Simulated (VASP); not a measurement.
# Fe (P6_3/mmc) in VASP: single point with r2SCAN

Aim: the single point of Fe with r2SCAN.

Program: VASP 6.6.1. These are calculated values, not measurements. Logs are shortened: lines on timing, memory, paths and dates and some standing lists are left out, and cuts for length are marked.

## 1. The cell of the first run

It takes space group P6_3/mmc (No. 194, hexagonal). Conventional cell: a = 2.541 Å, b = 2.541 Å, c = 4.384 Å, α = 90.00°, β = 90.00°, γ = 120.00°. Fe (site symmetry -6m2) has 12 Fe at 2.54 to 2.64 Å within 3.4 Å.

This isn't the form of Fe at room conditions, which is bcc.

## 2. Single point, r2SCAN, collinear spin, ferromagnetic start

POSCAR

```
Fe
1.0
    2.5408939349      0.0000000000      0.0000000000
   -1.2704469674      2.2004786959      0.0000000000
    0.0000000000      0.0000000000      4.3842119181
Fe
2
Direct
    0.3333333333      0.6666666667      0.2500000000
    0.6666666667      0.3333333333      0.7500000000
```

INCAR.step1

```
SYSTEM = Fe
PREC = Accurate ; ENCUT = 520
ISMEAR = 0 ; SIGMA = 0.1
LREAL = .False. ; LASPH = .True.
NELM = 150 ; ISPIN = 2
MAGMOM = 3.15 3.15 ; LMAXMIX = 4
NBANDS = 19 ; GGA = PE
ALGO = Normal ; EDIFF = 1E-4
LWAVE = .True. ; LCHARG = .False.
```

INCAR.step2

```
SYSTEM = Fe
PREC = Accurate ; ENCUT = 520
EDIFF = 1E-7 ; ISMEAR = 0
SIGMA = 0.1 ; LREAL = .False.
LASPH = .True. ; NELM = 150
ALGO = Normal ; ISIF = 2
LWAVE = .False. ; LCHARG = .False.
ISPIN = 2 ; MAGMOM = 3.15 3.15
LORBIT = 11 ; LMAXMIX = 4
METAGGA = R2SCAN ; LMIXTAU = .True.
NBANDS = 19 ; ISTART = 1
```

KPOINTS

```
regular mesh
0
Gamma
  18 18 10
  0 0 0
```

Potentials or basis: VASP PAW PBE potentials, release 64 (Fe).

Command:

```console
cat potpaw_PBE.64/Fe/POTCAR > POTCAR
cp INCAR.step1 INCAR
mpirun -np 1 vasp_std > vasp.out
cp INCAR.step2 INCAR
mpirun -np 1 vasp_std > vasp.out
```

OUTCAR:

```text
SYSTEM = Fe
   PREC = Accurate
   ENCUT = 520
   EDIFF = 1E-7
   ISMEAR = 0
   LREAL = .False.
   LASPH = .True.
   NELM = 150
   ISIF = 2
   ISPIN = 2
   LORBIT = 11
   METAGGA = R2SCAN
   ISTART = 1

 ion  position               nearest neighbor table
   1  0.333  0.667  0.250-   2 2.64   2 2.64   2 2.64   2 2.64   2 2.64   2 2.64
   2  0.667  0.333  0.750-   1 2.64   1 2.64   1 2.64   1 2.64   1 2.64   1 2.64

  LATTYP: Found a hexagonal cell.
 ALAT       =     2.5408939349
 C/A-ratio  =     1.7254604208

  Lattice vectors:

 A1 = (   2.5408939349,   0.0000000000,   0.0000000000)
 A2 = (  -1.2704469674,   2.2004786959,   0.0000000000)
 A3 = (   0.0000000000,   0.0000000000,   4.3842119181)

Analysis of symmetry for initial positions (statically):
=====================================================================
 Subroutine PRICEL returns:
 Original cell was already a primitive cell.

 Routine SETGRP: Setting up the symmetry group for a
 hexagonal supercell.

 Subroutine GETGRP returns: Found 24 space group operations
 (whereof 12 operations were pure point group operations)
 out of a pool of 24 trial point group operations.

The static configuration has the point symmetry D_3d.
 The point group associated with its full space group is D_6h.

Analysis of symmetry for dynamics (positions and initial velocities):
=====================================================================
 Subroutine PRICEL returns:
 Original cell was already a primitive cell.

 Routine SETGRP: Setting up the symmetry group for a
 hexagonal supercell.

 Subroutine GETGRP returns: Found 24 space group operations
 (whereof 12 operations were pure point group operations)
 out of a pool of 24 trial point group operations.

The dynamic configuration has the point symmetry D_3d.
 The point group associated with its full space group is D_6h.

Analysis of structural, dynamic, and magnetic symmetry:
=====================================================================
 Subroutine PRICEL returns:
 Original cell was already a primitive cell.

 Routine SETGRP: Setting up the symmetry group for a
 hexagonal supercell.

 Subroutine GETGRP returns: Found 24 space group operations
 (whereof 12 operations were pure point group operations)
 out of a pool of 24 trial point group operations.

The overall configuration has the point symmetry D_3d.
 The point group associated with its full space group is D_6h.

 Subroutine INISYM returns: Found 24 space group operations
 (whereof 12 operations are pure point group operations),
 and found     1 'primitive' translations

----------------------------------------------------------------------------------------

                                     Primitive cell

  volume of cell :      24.5129

  direct lattice vectors                    reciprocal lattice vectors
     2.540893935  0.000000000  0.000000000     0.393562276  0.227223286  0.000000000
    -1.270446967  2.200478696  0.000000000     0.000000000  0.454446572  0.000000000
     0.000000000  0.000000000  4.384211918     0.000000000  0.000000000  0.228091164

  length of vectors
     2.540893935  2.540893935  4.384211918     0.454446572  0.454446572  0.228091164

  position of ions in fractional coordinates (direct lattice)
     0.333333333  0.666666667  0.250000000
     0.666666667  0.333333333  0.750000000

  ion indices of the primitive-cell ions
   primitive index   ion index
                 1           1
                 2           2

----------------------------------------------------------------------------------------

 KPOINTS: regular mesh

Automatic generation of k-mesh.
 Grid dimensions read from file:
 generate k-points for:   18   18   10

 Generating k-lattice:

  Cartesian coordinates                     Fractional coordinates (reciprocal lattice)
     0.021864571  0.012623516  0.000000000     0.055555556  0.000000000  0.000000000
     0.000000000  0.025247032  0.000000000     0.000000000  0.055555556  0.000000000
     0.000000000  0.000000000  0.022809116     0.000000000  0.000000000  0.100000000

  Length of vectors
     0.025247032  0.025247032  0.022809116

  Shift w.r.t. Gamma in fractional coordinates (k-lattice)
     0.000000000  0.000000000  0.000000000

 Subroutine IBZKPT returns following result:
 ===========================================

 Found    222 irreducible k-points:

 Following reciprocal coordinates:
            Coordinates               Weight
  0.000000  0.000000  0.000000      1.000000
  0.055556  0.000000  0.000000      6.000000
  0.111111  0.000000  0.000000      6.000000
  0.166667  0.000000  0.000000      6.000000
  0.222222  0.000000  0.000000      6.000000
  0.277778 -0.000000  0.000000      6.000000
[... 16 lines left out ...]
  0.333333  0.111111  0.000000     12.000000
  0.388889  0.111111  0.000000     12.000000
 [... further k-points ...]
   k-points           NKPTS =    222   k-points in BZ     NKDIM =    222   number of bands    NBANDS=     19
   number of dos      NEDOS =    301   number of ions     NIONS =      2
   total plane-waves  NPLWV =  14400
   dimension x,y,z NGX =    20 NGY =   20 NGZ =   36
   dimension x,y,z NGXF=    40 NGYF=   40 NGZF=   72
   ions per type =               2
   NGX,Y,Z   is equivalent  to a cutoff of  13.09, 13.09, 13.65 a.u.
   NGXF,Y,Z  is equivalent  to a cutoff of  26.17, 26.17, 27.30 a.u.
 SYSTEM =  Fe
   PREC   = accura    normal or accurate (medium, high low for compatibility)
   ISTART =      1    job   : 0-new  1-cont  2-samecut
   ICHARG =      0    charge: 1-file 2-atom 10-const
   ISPIN  =      2    spin polarized calculation?
   LNONCOLLINEAR =      F non collinear calculations
   LSORBIT =      F    spin-orbit coupling
   LASPH  =      T    aspherical Exc in radial PAW
   ENCUT  =  520.0 eV  38.22 Ry    6.18 a.u.   4.72  4.72  8.15*2*pi/ulx,y,z
   NELM   =    150;   NELMIN=  2; NELMDL=  0     # of ELM steps
   EDIFF  = 0.1E-06   stopping-criterion for ELM
   LREAL  =      F    real-space projection
   EDIFFG = 0.1E-05   stopping-criterion for IOM
   NSW    =      0    number of steps for IOM
   IBRION =     -1    ionic relax: 0-MD 1-quasi-New 2-CG
   NFREE  =      0    steps in history (QN), initial steepest desc. (CG)
   ISIF   =      2    stress and relaxation
   ISYM   =      2    0-nonsym 1-usesym 2-fastsym
   POTIM  = 0.5000    time-step for ionic-motion
   TEBEG  =    0.0;   TEEND  =   0.0 temperature during run
   PSTRESS=    0.0 pullay stress
   NELECT =      16.0000    total number of electrons
   NUPDOWN=      -1.0000    fix difference up-down
   EMIN   =  10.00;   EMAX   =-10.00  energy-range for DOS
   EFERMI =   0.00;   METHOD = LEGACY
   ISMEAR =     0;   SIGMA  =   0.10  broadening in eV -4-tet -1-fermi 0-gaus
   EFERMI_NEDOS =   21; number of points for ismear=-14 and -15
   IALGO  =     38    algorithm
   IMIX   =      4    mixing-type and parameters
     AMIX     =   0.40;   BMIX     =  1.00
     AMIX_MAG =   1.60;   BMIX_MAG =  1.00
  volume/ion in A,a.u.               =      12.26        82.71
  Fermi-wavevector in a.u.,A,eV,Ry     =   1.420092  2.683584 27.438334  2.016661
  Thomas-Fermi vector in A             =   2.541044
   LORBIT       =     11    0 simple, 1 ext, 2 COOP (PROOUT), +10 PAW based schemes
   METAGGA = R2SCAN    functional components
   LHFCALC =     F    Hartree Fock is set to
   AEXX    =    0.0000 exact exchange contribution
   IVDW    =     0    specifies the selected vdW correction
   LEPSILON=     F    determine dielectric tensor
   LRPA    =     F    only Hartree local field effects (RPA)
 spin polarized calculation
 Gauss-broadening in eV      SIGMA  =   0.10
  energy-cutoff  :      520.00
  volume of cell :       24.51
 maximum number of plane-waves:       681
 NGX is ok and might be reduce to    20
   NGX =  9   NGY =  9   NGZ = 17

 number of electron      15.9999994 magnetization       5.6298738

 Free energy of the ion-electron system (eV)
  ---------------------------------------------------
  ext. energy  EPLUGINS =         0.00000000
  ---------------------------------------------------
  free energy    TOTEN  =       -28.39475846 eV

  energy without entropy =      -28.38409455  energy(sigma->0) =      -28.38942651

 E-fermi :   5.5584     XC(G=0): -13.7449

 val. band max:        5.5552932258   @ k =   0.4444   0.0556   0.0000
 cond. band min:       5.5588654024   @ k =   0.4444   0.1111   0.1000
 fundamental gap:      0.0035721766
 Fermi energy:         5.5583949692

 spin component 1

 k-point     1 :       0.0000    0.0000    0.0000
  band No.  band energies     occupation
      1      -3.2894      1.00000
      2       0.0284      1.00000
      3       2.1361      1.00000
      4       2.2136      1.00000
      5       2.2137      1.00000
      6       2.4397      1.00000
[... 11 lines left out ...]
     18      30.1046      0.00000
     19      31.0415      0.00000
[... 485 lines left out ...]
 k-point    24 :       0.3889    0.1111    0.0000
  band No.  band energies     occupation
      1       0.4225      1.00000
      2       0.4609      1.00000
      3       0.5507      1.00000
      4       1.9618      1.00000
      5       2.1184      1.00000
      6       2.3687      1.00000
[... 11 lines left out ...]
     18      24.9135      0.00000
     19      26.8861      0.00000

 [... further k-points ...]

 spin component 2

 k-point     1 :       0.0000    0.0000    0.0000
  band No.  band energies     occupation
      1      -3.6544      1.00000
      2       1.4261      1.00000
      3       4.2076      1.00000
      4       4.9960      1.00000
      5       5.8941      0.00000
      6       5.8941      0.00000
[... 11 lines left out ...]
     18      31.8584      0.00000
     19      32.4475      0.00000
[... 485 lines left out ...]
 k-point    24 :       0.3889    0.1111    0.0000
  band No.  band energies     occupation
      1       1.9277      1.00000
      2       2.9519      1.00000
      3       3.4259      1.00000
      4       3.8194      1.00000
      5       5.5950      0.30225
      6       5.7075      0.01747
[... 11 lines left out ...]
     18      25.3331      0.00000
     19      28.3202      0.00000

 [... further k-points ...]
[... 5 lines left out ...]
  --------------------------------------------------------------------------------------
  -------------------------------------------------------------------------------------
  Total       -0.0726593     -0.0726593     -0.0155314     -0.0000000     -0.0000000      0.0000000
  in kB       -4.7490452     -4.7490452     -1.0151400     -0.0000000     -0.0000000      0.0000000
  external PRESSURE =      -3.5044101 kB  Pullay stress =       0.0000000 kB

 VOLUME and BASIS-vectors are now :
 -----------------------------------------------------------------------------
  energy-cutoff  :      520.00
  volume of cell :       24.51
      direct lattice vectors                 reciprocal lattice vectors
     2.540893935  0.000000000  0.000000000     0.393562276  0.227223286  0.000000000
    -1.270446967  2.200478696  0.000000000     0.000000000  0.454446572  0.000000000
     0.000000000  0.000000000  4.384211918     0.000000000  0.000000000  0.228091164

 POSITION                                       TOTAL-FORCE (eV/Angst)
 -----------------------------------------------------------------------------------
     -0.00000      1.46699      1.09605        -0.000000      0.000000      0.000000
      1.27045      0.73349      3.28816         0.000000     -0.000000      0.000000
 -----------------------------------------------------------------------------------
    total drift:                                0.000000     -0.000000     -0.000000

  FREE ENERGIE OF THE ION-ELECTRON SYSTEM (eV)
  ---------------------------------------------------
  free  energy   TOTEN  =       -28.3947584632 eV

  energy  without entropy=      -28.3840945546  energy(sigma->0) =      -28.38942651

 total charge

# of ion       s       p       d       tot
------------------------------------------
    1        0.479   0.516   6.140   7.135
    2        0.479   0.516   6.140   7.135
--------------------------------------------------
tot          0.957   1.032  12.280  14.269

 magnetization (x)

# of ion       s       p       d       tot
------------------------------------------
    1       -0.007  -0.071   2.935   2.856
    2       -0.007  -0.071   2.935   2.856
--------------------------------------------------
tot         -0.014  -0.143   5.870   5.713
```

Wall time 17 min (1 thread of AMD EPYC 7R43 (Zen 3), shared host); peak memory 0.23 GiB.

Results:

```
Free energy                                           : -28.3948 eV
Pressure                                              : -0.4 GPa
Net moment                                            : 5.63 μB per cell
Site moments                                          : Fe +2.86 μB
Valence electrons inside the program's atomic spheres : Fe 7.13
```

Caveat: the PAW data sets were made with another functional, which shifts forces and pressure a little.
